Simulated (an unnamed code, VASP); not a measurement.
## One calculation of MnO2, two programs

```
CELL_PARAMETERS angstrom
2.79826 0.00000 0.00000
-1.39913 2.42337 0.00000
0.00000 0.00000 4.50744
ATOMIC_POSITIONS crystal
Mn 0.00000 0.00000 0.50000
O 0.33333 0.66667 0.70629
O 0.66667 0.33333 0.29371
```

Change from the starting cell: volume scaled by 0.94.

Alike in both runs: task single point; functional LDA; k mesh 11 × 11 × 6; occupations fermi-dirac, width 0.05 eV; collinear spin.

```csv
,VASP,unnamed code
version,VASP 6.6.1,unnamed code
potentials or method,"VASP PAW LDA potentials, release 64 (Mn_pv, O), cutoff 520 eV","all-electron LAPW, scalar-relativistic"
```

|  | VASP | unnamed code | unnamed code less VASP |
| --- | --- | --- | --- |
| gap on the k mesh at the Fermi level (eV) | 0.07 | 0.21 | +0.138 |
| least direct gap on the mesh (eV) | 0.09 | 0.23 | +0.141 |
| pressure (GPa) | 5.4 | 4.7 | -0.67 |
| traceless stress, the component that is largest in VASP (GPa) | -1.81 | -1.41 | +0.409 |
| rms of the force components (eV/Å) | 0.237 | 0.198 | -0.0396 |
| net moment per atom (μB) | 1.00 | 1.00 | +0.003 |
| size of the moment on the site where the two differ most (μB) | 2.72 | 2.63 | -0.092 |

LDA's correlation is that of Perdew and Zunger in VASP and of Perdew and Wang (1992) in the unnamed code. Site moments also hang on the region over which each program counts them. Atom by atom the forces differ by 0.040 eV/Å (rms over components). The unnamed code ran all-electron here, and VASP with PAW potentials.

How long it took:

- unnamed code: 14 s of wall time on 4 threads of an Arm Neoverse V2, started by `dft run input.yaml --threads 4 --pin off --max-ram 12288MiB --backend cpu --events-out ev --progress --plain --runs-dir out`.

Each run was timed once on a host shared with other jobs, which can slow it. A run may also have computed things that aren't shown. The unnamed code was a development build.
